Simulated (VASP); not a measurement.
**TiO2: single point with PBE+U**

Crystal: TiO2.

```
CELL_PARAMETERS angstrom
-1.83085 1.83085 5.31423
1.83085 -1.83085 5.31423
1.83085 1.83085 -5.31423
ATOMIC_POSITIONS crystal
Ti 0.00000 0.00000 0.00000
Ti 0.75000 0.25000 0.50000
O 0.20015 0.20015 0.00000
O 0.95015 0.45015 0.50000
O 0.54985 0.04985 0.50000
O 0.79985 0.79985 0.00000
```

This cell differs from its parent crystal: atoms shifted along a free coordinate, c/a of the conventional cell at fixed volume 2.9026.

```json
{
 "Program": "VASP 6.6.1",
 "Task": "single point",
 "Functional": "PBE",
 "Potentials or basis": "VASP PAW PBE potentials, release 64 (Ti_sv, O)",
 "Cutoff": "600 eV",
 "k mesh": "8 × 8 × 8",
 "Occupations": "gaussian, width 0.05 eV",
 "Spin": "no spin polarisation",
 "Hubbard terms": "Ti d U = 4.0 eV"
}
```

```json
{"Pressure": "7.3 GPa", "Largest force": "0.423 eV/Å", "Band gap on the k mesh": "2.94 eV (least direct gap 3.26 eV)"}
```

Forces on the atoms (eV/Å):
```
Ti   0.000  0.000  0.000
Ti   0.000  0.000  0.000
O    0.000  0.000 -0.423
O    0.000  0.000 -0.423
O    0.000  0.000  0.423
O    0.000  0.000  0.423
```

Stress tensor (GPa, compression positive):
```
13.76  0.00  0.00
 0.00 13.76  0.00
 0.00  0.00 -5.47
```

Levels at points of the mesh, in eV from the valence-band top:
| k point | band 22 | band 23 | band 24 | band 25 | band 26 | band 27 |
| --- | --- | --- | --- | --- | --- | --- |
| (0.00, 0.00, 0.00) | -1.03 | -0.36 | -0.36 | 2.94 | 3.36 | 4.58 |
| (0.50, 0.00, 0.00) | -1.10 | -0.81 | -0.74 | 3.85 | 3.86 | 4.08 |
| (0.50, 0.50, 0.00) | -1.87 | -0.16 | -0.16 | 3.46 | 3.46 | 3.97 |
| (0.50, 0.50, 0.50) | -1.34 | -0.18 | -0.18 | 3.14 | 3.14 | 4.67 |

Eigenvalues of the final occupation matrices:
| site | spin | trace | eigenvalues |
| --- | --- | --- | --- |
| site 1 d | 1 | 0.81 | 0.11 0.11 0.12 0.20 0.27 |
| site 1 d | 2 | 0.81 | 0.11 0.11 0.12 0.20 0.27 |
| site 2 d | 1 | 0.81 | 0.11 0.11 0.12 0.20 0.27 |
| site 2 d | 2 | 0.81 | 0.11 0.11 0.12 0.20 0.27 |

Run time: 7.6 min on 1 thread of Oxide Virtual Turin-like Processor, with other jobs on the host, peak memory 0.36 GiB.

Caveat: the stress differs along the axes, from -5 to 14 GPa. A k mesh can miss the band edges.
